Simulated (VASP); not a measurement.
# Sr (I4/mmm) in VASP: notebook

The runs below take Sr through single point, with LDA.

Program: VASP 6.6.1. These are calculated values, not measurements. Logs are shortened: lines on timing, memory, paths and dates and some standing lists are left out, and cuts for length are marked.

## 1. The cell of the first run

The structure is tetragonal, space group I4/mmm (No. 139). The conventional cell has a = 4.850 Å, b = 4.850 Å, c = 4.923 Å, α = 90.00°, β = 90.00°, γ = 90.00°. Sr (site symmetry 4/mmm) has 14 Sr at 4.22 to 4.92 Å within 5.5 Å.

## 2. Single point, LDA (strain +0.000 along x and y, +0.015 along z)

INCAR

```
ALGO = Fast
EDIFF = 1E-6
ENCUT = 520
GGA = CA
ISIF = 2
ISMEAR = 0
LASPH = True
LCHARG = False
LREAL = False
LWAVE = False
NBANDS = 11
NELM = 100
PREC = Accurate
SIGMA = 0.15
```

KPOINTS

```
k-points
0
Gamma
  14 14 14
```

POSCAR

```
Sr
1.0
   -2.4250000000      2.4250000000      2.4613750000
    2.4250000000     -2.4250000000      2.4613750000
    2.4250000000      2.4250000000     -2.4613750000
Sr
1
Direct
    0.0000000000      0.0000000000      0.0000000000
```

Potentials or basis: VASP PAW LDA potentials, release 64 (Sr_sv).

Started as:

```
> cat potpaw_LDA.64/Sr_sv/POTCAR > POTCAR
> mpirun -np 1 vasp_std > vasp.out
```

OUTCAR:

```text
EDIFF = 1E-6
   ENCUT = 520
   GGA = CA
   ISIF = 2
   ISMEAR = 0
   LASPH = True
   LREAL = False
   NELM = 100
   PREC = Accurate

 ion  position               nearest neighbor table
   1  0.000  0.000  0.000-

  LATTYP: Found a body centered tetragonal cell.
 ALAT       =     4.8500000000
 C/A-ratio  =     1.0150000000

  Lattice vectors:

 A1 = (  -2.4250000000,   2.4250000000,   2.4613750000)
 A2 = (   2.4250000000,  -2.4250000000,   2.4613750000)
 A3 = (   2.4250000000,   2.4250000000,  -2.4613750000)

Analysis of symmetry for initial positions (statically):
=====================================================================
 Subroutine PRICEL returns:
 Original cell was already a primitive cell.

 Routine SETGRP: Setting up the symmetry group for a
 body centered tetragonal supercell.

 Subroutine GETGRP returns: Found 16 space group operations
 (whereof 16 operations were pure point group operations)
 out of a pool of 16 trial point group operations.

The static configuration has the point symmetry D_4h.

Analysis of symmetry for dynamics (positions and initial velocities):
=====================================================================
 Subroutine PRICEL returns:
 Original cell was already a primitive cell.

 Routine SETGRP: Setting up the symmetry group for a
 body centered tetragonal supercell.

 Subroutine GETGRP returns: Found 16 space group operations
 (whereof 16 operations were pure point group operations)
 out of a pool of 16 trial point group operations.

The dynamic configuration has the point symmetry D_4h.

 Subroutine INISYM returns: Found 16 space group operations
 (whereof 16 operations are pure point group operations),
 and found     1 'primitive' translations

----------------------------------------------------------------------------------------

                                     Primitive cell

  volume of cell :      57.8977

  direct lattice vectors                    reciprocal lattice vectors
    -2.425000000  2.425000000  2.461375000     0.000000000  0.206185567  0.203138490
     2.425000000 -2.425000000  2.461375000     0.206185567  0.000000000  0.203138490
     2.425000000  2.425000000 -2.461375000     0.206185567  0.206185567  0.000000000

  length of vectors
     4.221328806  4.221328806  4.221328806     0.289443836  0.289443836  0.291590425

  position of ions in fractional coordinates (direct lattice)
     0.000000000  0.000000000  0.000000000

  ion indices of the primitive-cell ions
   primitive index   ion index
                 1           1
[... 80 lines left out ...]
   POTIM  = 0.5000    time-step for ionic-motion
   TEBEG  =    0.0;   TEEND  =   0.0 temperature during run
   PSTRESS=    0.0 pullay stress
   NELECT =      10.0000    total number of electrons
   NUPDOWN=      -1.0000    fix difference up-down
   EMIN   =  10.00;   EMAX   =-10.00  energy-range for DOS
   EFERMI =   0.00;   METHOD = LEGACY
   ISMEAR =     0;   SIGMA  =   0.15  broadening in eV -4-tet -1-fermi 0-gaus
   EFERMI_NEDOS =   21; number of points for ismear=-14 and -15
   IALGO  =     68    algorithm
   IMIX   =      4    mixing-type and parameters
     AMIX     =   0.40;   BMIX     =  1.00
     AMIX_MAG =   1.60;   BMIX_MAG =  1.00
  volume/ion in A,a.u.               =      57.90       390.71
  Fermi-wavevector in a.u.,A,eV,Ry     =   0.911705  1.722873 11.309248  0.831206
  Thomas-Fermi vector in A             =   2.036016
   LORBIT       =      0    0 simple, 1 ext, 2 COOP (PROOUT), +10 PAW based schemes
   GGA     = CA    functional components
   LHFCALC =     F    Hartree Fock is set to
   AEXX    =    0.0000 exact exchange contribution
   IVDW    =     0    specifies the selected vdW correction
   LEPSILON=     F    determine dielectric tensor
   LRPA    =     F    only Hartree local field effects (RPA)
 non-spin polarized calculation
 RMM-DIIS sequential band-by-band and
 Gauss-broadening in eV      SIGMA  =   0.15
  energy-cutoff  :      520.00
  volume of cell :       57.90
 maximum number of plane-waves:      1584
   NGX = 15   NGY = 15   NGZ = 15

 number of electron      10.0000000 magnetization

 Free energy of the ion-electron system (eV)
  ---------------------------------------------------
  ext. energy  EPLUGINS =         0.00000000
  ---------------------------------------------------
  free energy    TOTEN  =        -1.83460232 eV

  energy without entropy =       -1.82091485  energy(sigma->0) =       -1.82775858

 E-fermi :   1.2680     XC(G=0):  -7.3969

 val. band max:        1.2666989852   @ k =   0.5000   0.5000   0.3571
 cond. band min:       1.2684458478   @ k =  -0.4286   0.4286   0.4286
 fundamental gap:      0.0017468626
 Fermi energy:         1.2680434133

 k-point     1 :       0.0000    0.0000    0.0000
  band No.  band energies     occupation
      1     -35.3107      2.00000
      2     -17.3000      2.00000
      3     -17.3000      2.00000
      4     -17.2991      2.00000
      5      -2.3257      2.00000
      6       3.4191      0.00000
      7       3.4191      0.00000
      8       3.4990      0.00000
      9       4.6735      0.00000
     10       4.7854      0.00000
     11       9.1361      0.00000
[... 309 lines left out ...]
 k-point    24 :       0.2857    0.1429    0.0000
  band No.  band energies     occupation
      1     -35.3000      2.00000
      2     -17.4351      2.00000
      3     -17.3525      2.00000
      4     -17.3093      2.00000
      5      -0.3385      2.00000
      6       1.9541      0.00000
      7       2.4482      0.00000
      8       4.4401      0.00000
      9       4.9799      0.00000
     10       5.4559      0.00000
     11       7.0026      0.00000

 [... further k-points ...]

------------------------ aborting loop because EDIFF is reached ----------------------------------------

  FORCE on cell =-STRESS in cart. coord.  units (eV):
  Direction    XX          YY          ZZ          XY          YZ          ZX
  --------------------------------------------------------------------------------------
  -------------------------------------------------------------------------------------
  Total       -0.6922931     -0.6922931     -0.6965918      0.0000000      0.0000000     -0.0000000
  in kB      -19.1575225    -19.1575225    -19.2764763      0.0000000      0.0000000     -0.0000000
  external PRESSURE =     -19.1971738 kB  Pullay stress =       0.0000000 kB

 VOLUME and BASIS-vectors are now :
 -----------------------------------------------------------------------------
  energy-cutoff  :      520.00
  volume of cell :       57.90
      direct lattice vectors                 reciprocal lattice vectors
    -2.425000000  2.425000000  2.461375000     0.000000000  0.206185567  0.203138490
     2.425000000 -2.425000000  2.461375000     0.206185567  0.000000000  0.203138490
     2.425000000  2.425000000 -2.461375000     0.206185567  0.206185567  0.000000000

 POSITION                                       TOTAL-FORCE (eV/Angst)
 -----------------------------------------------------------------------------------
      0.00000      0.00000      0.00000         0.000000     -0.000000      0.000000
 -----------------------------------------------------------------------------------
    total drift:                                0.000000      0.000000      0.000000

  FREE ENERGIE OF THE ION-ELECTRON SYSTEM (eV)
  ---------------------------------------------------
  free  energy   TOTEN  =        -1.8346023211 eV

  energy  without entropy=       -1.8209148467  energy(sigma->0) =       -1.82775858
```

stdout:

```text
POSCAR found type information on POSCAR Sr
 POSCAR found :  1 types and       1 ions
 scaLAPACK will be used
 LDA part: xc-table for (Slater(with rela. corr.)+CA(PZ))
 , standard interpolation
 POSCAR, INCAR and KPOINTS ok, starting setup
 FFT: planning ... GRIDC
 FFT: planning ... GRID_SOFT
 FFT: planning ... GRID
 WAVECAR not read
 entering main loop
WARNING in EDDRMM: call to ZHEGV failed, returncode =   8  4      5
WARNING in EDDRMM: call to ZHEGV failed, returncode =   8  4      6
WARNING in EDDRMM: call to ZHEGV failed, returncode =   6  3      9
WARNING in EDDRMM: call to ZHEGV failed, returncode =   8  4      9
WARNING in EDDRMM: call to ZHEGV failed, returncode =   6  3      9
WARNING in EDDRMM: call to ZHEGV failed, returncode =   6  3      5
```

Wall time 81 s (1 thread of Intel Xeon Platinum 8488C (Sapphire Rapids), shared host); peak memory 0.27 GiB.

What came out:

| Property | Result |
| --- | --- |
| Free energy | -1.8346 eV |
| Pressure | -1.9 GPa |
| Band gap on the k mesh | zero (bands 5 and 6 overlap by 0.33 eV) |

Caveat: the cell differs from its parent crystal (strain +0.000 along x and y, +0.015 along z).

[end of part 1 of 2]

The gap in the log of VASP goes by the Fermi energy; the results here count the filled bands.